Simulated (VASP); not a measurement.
# TiN (Fm-3m) in VASP: further runs

Runs on TiN. Level: PBE+D3(BJ). Tasks: single point, relaxation of cell and atoms.

Everything below comes from runs of VASP 6.6.1. Logs are shortened: lines on timing, memory, paths and dates and some standing lists are left out, and cuts for length are marked.

## Step 1: The cell of the first run

It takes space group Fm-3m (No. 225, cubic). The conventional cell has a = 4.206 Å, b = 4.206 Å, c = 4.206 Å, α = 90.00°, β = 90.00°, γ = 90.00°. Within 2.8 Å of Ti (site symmetry m-3m) lie 6 N at 2.10 Å. Within 2.8 Å of N (site symmetry m-3m) lie 6 Ti at 2.10 Å.

## Step 2: Single point, PBE+D3(BJ)

Contents of INCAR:

```
SYSTEM = TiN
ALGO = Normal
EDIFF = 1E-6
ENCUT = 600
GGA = PE
GGA_COMPAT = .FALSE.
ISIF = 2
ISMEAR = 0
IVDW = 12
LASPH = .TRUE.
LCHARG = .FALSE.
LREAL = .FALSE.
LWAVE = .FALSE.
NBANDS = 16
NELM = 120
PREC = Accurate
SIGMA = 0.1
```

Contents of KPOINTS:

```
k-points
0
G
  18 18 18
  0 0 0
```

Contents of POSCAR:

```
TiN
1.0
    0.0000000000      2.1028119407      2.1028119407
    2.1028119407      0.0000000000      2.1028119407
    2.1028119407      2.1028119407      0.0000000000
Ti N
1 1
Direct
    0.0000000000      0.0000000000      0.0000000000
    0.5000000000      0.5000000000      0.5000000000
```

Potentials or basis: VASP PAW PBE potentials, release 64 (Ti_sv, N).

Command:

```
$ cat potpaw_PBE.64/Ti_sv/POTCAR potpaw_PBE.64/N/POTCAR > POTCAR
$ mpirun -np 1 vasp_std > vasp.out
```

OUTCAR:

```text
SYSTEM = TiN
   EDIFF = 1E-6
   ENCUT = 600
   GGA = PE
   ISIF = 2
   ISMEAR = 0
   IVDW = 12
   LASPH = .TRUE.
   LREAL = .FALSE.
   NELM = 120
   PREC = Accurate
 IVDW          = 12

 ion  position               nearest neighbor table
   1  0.000  0.000  0.000-   2 2.10   2 2.10   2 2.10   2 2.10   2 2.10   2 2.10
   2  0.500  0.500  0.500-   1 2.10   1 2.10   1 2.10   1 2.10   1 2.10   1 2.10

  LATTYP: Found a face centered cubic cell.
 ALAT       =     4.2056238814

  Lattice vectors:

 A1 = (   0.0000000000,   2.1028119407,   2.1028119407)
 A2 = (   2.1028119407,   0.0000000000,   2.1028119407)
 A3 = (   2.1028119407,   2.1028119407,   0.0000000000)

Analysis of symmetry for initial positions (statically):
=====================================================================
 Subroutine PRICEL returns:
 Original cell was already a primitive cell.

 Routine SETGRP: Setting up the symmetry group for a
 face centered cubic supercell.

 Subroutine GETGRP returns: Found 48 space group operations
 (whereof 48 operations were pure point group operations)
 out of a pool of 48 trial point group operations.

The static configuration has the point symmetry O_h .

Analysis of symmetry for dynamics (positions and initial velocities):
=====================================================================
 Subroutine PRICEL returns:
 Original cell was already a primitive cell.

 Routine SETGRP: Setting up the symmetry group for a
 face centered cubic supercell.

 Subroutine GETGRP returns: Found 48 space group operations
 (whereof 48 operations were pure point group operations)
 out of a pool of 48 trial point group operations.

The dynamic configuration has the point symmetry O_h .

 Subroutine INISYM returns: Found 48 space group operations
 (whereof 48 operations are pure point group operations),
 and found     1 'primitive' translations

----------------------------------------------------------------------------------------

                                     Primitive cell

  volume of cell :      18.5965

  direct lattice vectors                    reciprocal lattice vectors
     0.000000000  2.102811941  2.102811941    -0.237776850  0.237776850  0.237776850
     2.102811941  0.000000000  2.102811941     0.237776850 -0.237776850  0.237776850
     2.102811941  2.102811941  0.000000000     0.237776850  0.237776850 -0.237776850

  length of vectors
     2.973825166  2.973825166  2.973825166     0.411841586  0.411841586  0.411841586

  position of ions in fractional coordinates (direct lattice)
     0.000000000  0.000000000  0.000000000
     0.500000000  0.500000000  0.500000000

  ion indices of the primitive-cell ions
   primitive index   ion index
                 1           1
                 2           2

----------------------------------------------------------------------------------------

 KPOINTS: k-points

Automatic generation of k-mesh.
 Grid dimensions read from file:
 generate k-points for:   18   18   18

 Generating k-lattice:

  Cartesian coordinates                     Fractional coordinates (reciprocal lattice)
    -0.013209825  0.013209825  0.013209825     0.055555556  0.000000000  0.000000000
     0.013209825 -0.013209825  0.013209825     0.000000000  0.055555556  0.000000000
     0.013209825  0.013209825 -0.013209825     0.000000000  0.000000000  0.055555556

  Length of vectors
     0.022880088  0.022880088  0.022880088

  Shift w.r.t. Gamma in fractional coordinates (k-lattice)
     0.000000000  0.000000000  0.000000000

 Subroutine IBZKPT returns following result:
 ===========================================

 Found    195 irreducible k-points:

 Following reciprocal coordinates:
            Coordinates               Weight
  0.000000  0.000000  0.000000      1.000000
  0.055556  0.000000  0.000000      8.000000
  0.111111  0.000000  0.000000      8.000000
  0.166667  0.000000  0.000000      8.000000
  0.222222  0.000000  0.000000      8.000000
  0.277778  0.000000  0.000000      8.000000
[... 16 lines left out ...]
 -0.277778  0.055556  0.000000     24.000000
 -0.222222  0.055556  0.000000     24.000000
 [... further k-points ...]
   k-points           NKPTS =    195   k-points in BZ     NKDIM =    195   number of bands    NBANDS=     16
   number of dos      NEDOS =    301   number of ions     NIONS =      2
   total plane-waves  NPLWV =  13824
   dimension x,y,z NGX =    24 NGY =   24 NGZ =   24
   dimension x,y,z NGXF=    48 NGYF=   48 NGZF=   48
   ions per type =               1   1
   NGX,Y,Z   is equivalent  to a cutoff of  13.42, 13.42, 13.42 a.u.
   NGXF,Y,Z  is equivalent  to a cutoff of  26.83, 26.83, 26.83 a.u.
 SYSTEM =  TiN
   PREC   = accura    normal or accurate (medium, high low for compatibility)
   ISTART =      0    job   : 0-new  1-cont  2-samecut
   ICHARG =      2    charge: 1-file 2-atom 10-const
   ISPIN  =      1    spin polarized calculation?
   LNONCOLLINEAR =      F non collinear calculations
   LSORBIT =      F    spin-orbit coupling
   LASPH  =      T    aspherical Exc in radial PAW
   ENCUT  =  600.0 eV  44.10 Ry    6.64 a.u.   5.94  5.94  5.94*2*pi/ulx,y,z
   NELM   =    120;   NELMIN=  2; NELMDL= -5     # of ELM steps
   EDIFF  = 0.1E-05   stopping-criterion for ELM
   LREAL  =      F    real-space projection
   EDIFFG = 0.1E-04   stopping-criterion for IOM
   NSW    =      0    number of steps for IOM
   IBRION =     -1    ionic relax: 0-MD 1-quasi-New 2-CG
   NFREE  =      0    steps in history (QN), initial steepest desc. (CG)
   ISIF   =      2    stress and relaxation
   ISYM   =      2    0-nonsym 1-usesym 2-fastsym
   POTIM  = 0.5000    time-step for ionic-motion
   TEBEG  =    0.0;   TEEND  =   0.0 temperature during run
   PSTRESS=    0.0 pullay stress
   NELECT =      17.0000    total number of electrons
   NUPDOWN=      -1.0000    fix difference up-down
   EMIN   =  10.00;   EMAX   =-10.00  energy-range for DOS
   EFERMI =   0.00;   METHOD = LEGACY
   ISMEAR =     0;   SIGMA  =   0.10  broadening in eV -4-tet -1-fermi 0-gaus
   EFERMI_NEDOS =   21; number of points for ismear=-14 and -15
   IALGO  =     38    algorithm
   IMIX   =      4    mixing-type and parameters
     AMIX     =   0.40;   BMIX     =  1.00
     AMIX_MAG =   1.60;   BMIX_MAG =  1.00
  volume/ion in A,a.u.               =       9.30        62.75
  Fermi-wavevector in a.u.,A,eV,Ry     =   1.588842  3.002476 34.346803  2.524419
  Thomas-Fermi vector in A             =   2.687783
   LORBIT       =      0    0 simple, 1 ext, 2 COOP (PROOUT), +10 PAW based schemes
   GGA     = PE    functional components
   LHFCALC =     F    Hartree Fock is set to
   AEXX    =    0.0000 exact exchange contribution
   IVDW    =    12    specifies the selected vdW correction
   LEPSILON=     F    determine dielectric tensor
   LRPA    =     F    only Hartree local field effects (RPA)
 non-spin polarized calculation
 Gauss-broadening in eV      SIGMA  =   0.10
  energy-cutoff  :      600.00
  volume of cell :       18.60
 maximum number of plane-waves:       636
   NGX = 11   NGY = 11   NGZ = 11

 number of electron      16.9999998 magnetization

 Free energy of the ion-electron system (eV)
  ---------------------------------------------------
  ext. energy  EPLUGINS =         0.00000000
  ---------------------------------------------------
  free energy    TOTEN  =       -19.62311986 eV

  energy without entropy =      -19.61903424  energy(sigma->0) =      -19.62107705

 E-fermi :  11.8032     XC(G=0): -13.1623

 val. band max:       11.7699666295   @ k =  -0.1667   0.1111   0.0000
 cond. band min:      11.8093070184   @ k =   0.1111   0.0556   0.0000
 fundamental gap:      0.0393403889
 Fermi energy:        11.8031662467

 k-point     1 :       0.0000    0.0000    0.0000
  band No.  band energies     occupation
      1     -46.0325      2.00000
      2     -21.9930      2.00000
      3     -21.9930      2.00000
      4     -21.9930      2.00000
      5      -5.4616      2.00000
      6       9.7212      2.00000
[... 8 lines left out ...]
     15      25.0525      0.00000
     16      31.8958      0.00000

 k-point     2 :       0.0556    0.0000    0.0000
  band No.  band energies     occupation
      1     -46.0292      2.00000
      2     -22.0156      2.00000
      3     -21.9948      2.00000
      4     -21.9948      2.00000
      5      -5.3985      2.00000
      6       9.3483      2.00000
[... 8 lines left out ...]
     15      25.1103      0.00000
     16      31.8069      0.00000

 k-point     3 :       0.1111    0.0000    0.0000
  band No.  band energies     occupation
      1     -46.0199      2.00000
      2     -22.0800      2.00000
      3     -22.0001      2.00000
      4     -22.0001      2.00000
      5      -5.2141      2.00000
      6       8.5505      2.00000
[... 8 lines left out ...]
     15      25.2107      0.00000
     16      31.5285      0.00000

 k-point     4 :       0.1667    0.0000    0.0000
  band No.  band energies     occupation
      1     -46.0056      2.00000
      2     -22.1773      2.00000
      3     -22.0082      2.00000
      4     -22.0082      2.00000
      5      -4.9228      2.00000
      6       7.6063      2.00000
[... 8 lines left out ...]
     15      25.1933      0.00000
     16      30.9689      0.00000
[... 324 lines left out ...]
 k-point    22 :      -0.3333    0.0556    0.0000
  band No.  band energies     occupation
      1     -45.9443      2.00000
      2     -22.5587      2.00000
      3     -22.0644      2.00000
      4     -22.0349      2.00000
      5      -3.5365      2.00000
      6       4.6215      2.00000
[... 8 lines left out ...]
     15      25.0754      0.00000
     16      27.5386      0.00000

 k-point    23 :      -0.2778    0.0556    0.0000
  band No.  band energies     occupation
      1     -45.9610      2.00000
      2     -22.4546      2.00000
      3     -22.0562      2.00000
      4     -22.0235      2.00000
      5      -3.9535      2.00000
      6       5.3724      2.00000
[... 8 lines left out ...]
     15      24.8697      0.00000
     16      28.3248      0.00000

 k-point    24 :      -0.2222    0.0556    0.0000
  band No.  band energies     occupation
      1     -45.9795      2.00000
      2     -22.3372      2.00000
      3     -22.0453      2.00000
      4     -22.0125      2.00000
      5      -4.3776      2.00000
      6       6.2291      2.00000
[... 8 lines left out ...]
     15      24.9530      0.00000
     16      29.1692      0.00000

 [... further k-points ...]

------------------------ aborting loop because EDIFF is reached ----------------------------------------

 Edisp (eV)   -0.96145

 E8    (eV) :    -0.4060

  FORCE on cell =-STRESS in cart. coord.  units (eV):
  Direction    XX          YY          ZZ          XY          YZ          ZX
  --------------------------------------------------------------------------------------
  -------------------------------------------------------------------------------------
  Total       0.04030     0.04030     0.04030     0.00000     0.00000     0.00000
  in kB       3.47210     3.47210     3.47210     0.00000     0.00000     0.00000
  external pressure =        3.47 kB  Pullay stress =        0.00 kB

 VOLUME and BASIS-vectors are now :
 -----------------------------------------------------------------------------
  energy-cutoff  :      600.00
  volume of cell :       18.60
      direct lattice vectors                 reciprocal lattice vectors
     0.000000000  2.102811941  2.102811941    -0.237776850  0.237776850  0.237776850
     2.102811941  0.000000000  2.102811941     0.237776850 -0.237776850  0.237776850
     2.102811941  2.102811941  0.000000000     0.237776850  0.237776850 -0.237776850

 POSITION                                       TOTAL-FORCE (eV/Angst)
 -----------------------------------------------------------------------------------
      0.00000      0.00000      0.00000         0.000000     -0.000000      0.000000
      2.10281      2.10281      2.10281        -0.000000      0.000000     -0.000000
 -----------------------------------------------------------------------------------
    total drift:                                0.000000     -0.000000     -0.000000

  FREE ENERGIE OF THE ION-ELECTRON SYSTEM (eV)
  ---------------------------------------------------
  free  energy   TOTEN  =       -20.5845692024 eV

  energy  without entropy=      -20.5804835761  energy(sigma->0) =      -20.58252639
```

It took 46 s on 1 thread of Intel Xeon (Emerald Rapids), shared host; peak memory 0.2 GiB.

What came out:

```yaml
Free_energy: -20.5846 eV
Pressure: 0.3 GPa
Band_gap_on_the_k_mesh: zero (an odd number of electrons rules out a gap without spin polarisation)
Dispersion_energy_per_atom: -0.481 eV
```

Caveat: an odd number of electrons without spin polarisation forces a metal; a magnetic or distorted state may lie lower.

## Step 3: Relaxation of cell and atoms, PBE+D3(BJ)

This run uses another cell than the first one, of 9.57 Å³/atom.

Contents of INCAR:

```
SYSTEM = TiN
ALGO = Normal
EDIFF = 1E-7
EDIFFG = -0.005
ENCUT = 600
GGA = PE
GGA_COMPAT = .False.
IBRION = 2
ISIF = 3
ISMEAR = 0
IVDW = 12
LASPH = .True.
LCHARG = .False.
LREAL = .False.
LWAVE = .False.
NELM = 120
NELMIN = 4
NSW = 70
PREC = Accurate
SIGMA = 0.1
```

Contents of KPOINTS:

```
k-points
0
Gamma
  18 18 18
  0 0 0
```

Contents of POSCAR:

```
TiN
1.0
    0.0000000000      2.1233653582      2.1233653582
    2.1233653582      0.0000000000      2.1233653582
    2.1233653582      2.1233653582      0.0000000000
Ti N
1 1
Direct
    0.0000000000      0.0000000000      0.0000000000
    0.5000000000      0.5000000000      0.5000000000
```

Potentials or basis: VASP PAW PBE potentials, release 64 (Ti_sv, N).

Command:

```
$ cat potpaw_PBE.64/Ti_sv/POTCAR potpaw_PBE.64/N/POTCAR > POTCAR
$ mpirun -np 1 vasp_std > vasp.out
```

Wall time 1.8 min (1 thread of Intel Xeon (Emerald Rapids), shared host); peak memory 0.2 GiB.

Results (log left out):

- Free energy: -20.5857 eV
- Relaxed volume: 9.31 Å³/atom
- Relaxed cell: a = 2.975 Å, b = 2.975 Å, c = 2.975 Å, α = 60.00°, β = 60.00°, γ = 60.00°
- Space group after relaxing (to 0.1 Å): Fm-3m (No. 225)
- Energy gained by relaxing: 6.6 meV/atom
- Ionic steps: 4
- Pressure after relaxing: 0.1 GPa
- Band gap on the k mesh: zero (an odd number of electrons rules out a gap without spin polarisation)
- Dispersion energy per atom: -0.480 eV

The path:
```
step  energy change (eV)  largest force (eV/Å)  pressure (GPa)  volume (Å³)
   1              0.0000                0.0000           -7.75        19.15
   2              0.0147                0.0000           12.70        17.89
   3             -0.0131                0.0000           -0.09        18.62
   4             -0.0131                0.0000            0.08        18.61
```

Final structure:
```xyz
2
Lattice="0.0000 2.1035 2.1035 2.1035 0.0000 2.1035 2.1035 2.1035 0.0000" Properties=species:S:1:pos:R:3 pbc="T T T"
Ti    0.0000    0.0000    0.0000
N     2.1035    2.1035    2.1035
```

Levels at points of the mesh, in eV from the Fermi level:
```csv
k point,band 6,band 7,band 8,band 9,band 10,band 11,band 12
"(0.00, 0.00, 0.00)",-2.08,-2.08,-2.08,-0.64,-0.64,-0.64,0.60
"(0.50, 0.00, 0.00)",-8.24,-5.61,-5.61,1.75,1.75,2.45,5.92
"(0.50, 0.50, 0.00)",-5.89,-3.27,-3.27,-3.17,1.70,2.48,2.48
```

Caveat: an odd number of electrons without spin polarisation forces a metal; a magnetic or distorted state may lie lower.

The gap in the log of VASP goes by the Fermi energy; the results here count the filled bands.